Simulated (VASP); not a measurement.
Wanted: the native input for a VASP 6.6.1 run.

```yaml
Task: single point
Functional: PBE
Potentials_or_basis: VASP PAW PBE potentials, release 64 (Al, Ti_sv, F, H)
Cutoff: 520 eV
k_mesh: 6 × 6 × 1
Occupations: gaussian, width 0.1 eV
Spin: no spin polarisation
Dipole_correction: yes
Further_INCAR_settings: ALGO = Normal; EDIFF = 1e-07; NBANDS = 36
```

The structure of Ti2Al6HF lies in POSCAR:

```
Ti2Al6HF
1.0
    5.0969736979      0.0000000000      0.0000000000
    2.1961599276      4.5995676372      0.0000000000
    0.0000000000      0.0000000000     22.1361794262
Al Ti F H
6 2 1 1
Direct
    0.5000000000      0.0000000000      0.1806996557
    0.0000000000      0.5000000000      0.1806996557
    0.0000000000      0.0000000000      0.2421138078
    0.0000000000      0.5000000000      0.3076271417
    0.5000000000      0.0000000000      0.3076271417
    0.5000000000      0.5000000000      0.3675512052
    0.5000000000      0.5000000000      0.2421138078
    0.0000000000      0.0000000000      0.3646643711
   -0.0814208636      0.0000000000      0.4615150261
    0.0814208636      0.0000000000      0.4615150261
```

One way to write it, as run:

INCAR

```
ALGO     = Normal         # electronic algorithm
DIPOL    = 0.5 0.5 0.312
EDIFF    = 1E-7           # SCF threshold, eV
ENCUT    = 520            # plane-wave cutoff, eV
GGA      = PE             # functional
IDIPOL   = 3            
ISIF     = 2              # what is computed and relaxed
ISMEAR   = 0              # smearing method
LASPH    = T              # aspherical terms in the spheres
LCHARG   = T              # write CHGCAR
LDIPOL   = T            
LELF     = T              # ELF
LREAL    = F              # projectors in reciprocal space
LVACPOTAV= T            
LVHAR    = T            
LWAVE    = F              # write WAVECAR
NBANDS   = 36             # bands
NELM     = 60             # most SCF steps
PREC     = Accurate       # precision mode
SIGMA    = 0.1            # smearing width, eV
```

KPOINTS

```
k-points
0
Gamma
  6 6 1
```

Potentials or basis: VASP PAW PBE potentials, release 64 (Al, Ti_sv, F, H).

Run with:

```bash
$ cat potpaw_PBE.64/Al/POTCAR potpaw_PBE.64/Ti_sv/POTCAR potpaw_PBE.64/F/POTCAR potpaw_PBE.64/H/POTCAR > POTCAR
$ mpirun -np 1 vasp_std > vasp.out
```

Results of the run:

| Item | Value |
| --- | --- |
| Largest force | 10.880 eV/Å |
| Band gap on the k mesh | zero (bands 25 and 26 overlap by 0.43 eV) |

It took 8 min on 1 thread of AMD EPYC 9R45 96-Core Processor (Zen 5), with other jobs on the host, peak memory 0.76 GiB.
